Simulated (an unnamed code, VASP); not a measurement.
Si3N2 in VASP and in the unnamed code

INCAR

```
SYSTEM = Si3N2
ALGO = Normal ; EDIFF = 1E-6
ENCUT = 520 ; GGA = PE
ISIF = 2 ; ISMEAR = 0
ISPIN = 2 ; LASPH = .TRUE.
LCHARG = .FALSE. ; LORBIT = 11
LREAL = .FALSE. ; LWAVE = .FALSE.
MAGMOM = 0 0 0 1 1 ; NBANDS = 23
NELM = 150 ; PREC = Accurate
SIGMA = 0.1
```

Contents of KPOINTS:

```
k-points
0
G
  12 12 12
  0 0 0
```

Contents of POSCAR:

```
Si3N2
1.0
    1.2915520813      0.7456779418      6.2429938996
   -1.2915520813      0.7456779418      6.2429938996
    0.0000000000     -1.4913558836      6.2429938996
Si N
3 2
Direct
    0.7792855445      0.7792855445      0.7792855445
    0.2207144555      0.2207144555      0.2207144555
    0.0000000000      0.0000000000      0.0000000000
    0.6114926723      0.6114926723      0.6114926723
    0.3885073277      0.3885073277      0.3885073277
```

Input for the unnamed code:

```yaml
crystal:
  lattice:
    - [1.2915520813, 0.7456779418, 6.2429938996]
    - [-1.2915520813, 0.7456779418, 6.2429938996]
    - [0.0, -1.4913558836, 6.2429938996]
  atoms:
    - { symbol: Si, position: [0.7792855445, 0.7792855445, 0.7792855445] }
    - { symbol: Si, position: [0.2207144555, 0.2207144555, 0.2207144555] }
    - { symbol: Si, position: [0.0, 0.0, 0.0] }
    - { symbol: "N", position: [0.6114926723, 0.6114926723, 0.6114926723], spin: 1.0 }
    - { symbol: "N", position: [0.3885073277, 0.3885073277, 0.3885073277], spin: 1.0 }
basis:
  ecutwfc: 420
kpoints:
  mp_grid: { grid: [12, 12, 12] }
hamiltonian:
  xc: pbe
scf:
  occupations: { method: gaussian, width: 0.1 }
  lower_state_search: "off"
output:
  forces: true
  stress: true
  eigenvalues: true
  populations: true
magnetization:
  spin_polarized: true
```

Alike in both runs: task single point; functional PBE; k mesh 12 × 12 × 12; occupations gaussian, width 0.1 eV; collinear spin.

```csv
,VASP,unnamed code
version,VASP 6.6.1,unnamed code
potentials or method,"VASP PAW PBE potentials, release 64 (Si, N), cutoff 520 eV","scalar-relativistic, plane waves, PAW"
valence electrons in the cell,22,22
```

|  | VASP | unnamed code | unnamed code less VASP |
| --- | --- | --- | --- |
| gap on the k mesh at the Fermi level (eV) | none | none | - |
| rms of the force components (eV/Å) | 3.401 | 3.425 | +0.0239 |
| net moment per atom (μB) | 0.00 | 0.00 | 0.000 |

Atom by atom the forces differ by 0.024 eV/Å (rms over components). A gap of «none» marks a metal or a gap that the smearing closes. The unnamed code's warnings: seeded moment not kept.

Run times:

- unnamed code: 64 s of wall time on 1 thread of an Intel Xeon Platinum 8259CL (Skylake/Cascade Lake), started by `dft run input.yaml --threads 1 --pin off --max-ram 2560MiB --backend cpu --events-out ev --progress --plain --runs-dir out`.

Each time is that of a single run on a host shared with other jobs, which can slow it. A time includes anything else that the run computed. The unnamed code was a development build. These times show the scale of the cost.
